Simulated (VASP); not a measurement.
Write the native input for VASP 6.6.1 that does the following.

- Task: single point
- Functional: PBE
- Potentials or basis: VASP PAW PBE potentials, release 64 (Ta_pv, S, N)
- Cutoff: 600 eV
- k mesh: 4 × 4 × 4
- Occupations: gaussian, width 0.15 eV
- Spin: no spin polarisation
- Dipole correction: no
- Further INCAR settings: ALGO = Normal; EDIFF = 1e-06; NBANDS = 33

The structure of Ta2SN4 lies in POSCAR:

```
Ta2SN4
1.0
    1.7693480392      1.0215335649      7.5013182324
   -1.7693480392      1.0215335649      7.5013182324
    0.0000000000     -2.0430671353      7.5013182316
Ta S N
2 1 4
Direct
    0.2419765697      0.2419765697      0.2419765697
    0.7580234303      0.7580234303      0.7580234303
    0.0000000000      0.0000000000      0.0000000000
    0.1489520314      0.1489520314      0.1489520314
    0.8510479686      0.8510479686      0.8510479686
    0.4217606987      0.4217606987      0.4217606987
    0.5782393013      0.5782393013      0.5782393013
```

The cell was generated, and may not be a known phase.

One way to write it, as run:

INCAR

```
ALGO     = Normal         # electronic algorithm
EDIFF    = 1E-6           # SCF threshold, eV
ENCUT    = 600            # plane-wave cutoff, eV
GGA      = PE             # functional
GGA_COMPAT= False        
ISIF     = 2              # what is computed and relaxed
ISMEAR   = 0              # smearing method
LASPH    = True           # aspherical terms in the spheres
LCHARG   = True           # write CHGCAR
LELF     = True           # ELF
LREAL    = False          # projectors in reciprocal space
LVHAR    = True         
LWAVE    = False          # write WAVECAR
NBANDS   = 33             # bands
NELM     = 120            # most SCF steps
PREC     = Accurate       # precision mode
SIGMA    = 0.15           # smearing width, eV
```

KPOINTS

```
k-points
0
Gamma
  4 4 4
```

Potentials or basis: VASP PAW PBE potentials, release 64 (Ta_pv, S, N).

Command:

```console
$ cat potpaw_PBE.64/Ta_pv/POTCAR potpaw_PBE.64/S/POTCAR potpaw_PBE.64/N/POTCAR > POTCAR
$ mpirun -np 1 vasp_std > vasp.out
```

Results of the run:

```
Pressure               : 0.5 GPa
Largest force          : 0.038 eV/Å
Band gap on the k mesh : zero (bands 24 and 25 overlap by 0.66 eV)
```

Caveat: the k points lie up to 0.52 Å⁻¹ apart, too coarse for converged energies and pressures of a metal; spin-orbit coupling is left out, which moves the levels of the heavy elements.

Run time: 6.1 min on 1 thread of Intel Xeon 8481C (shared host), peak memory 0.56 GiB.
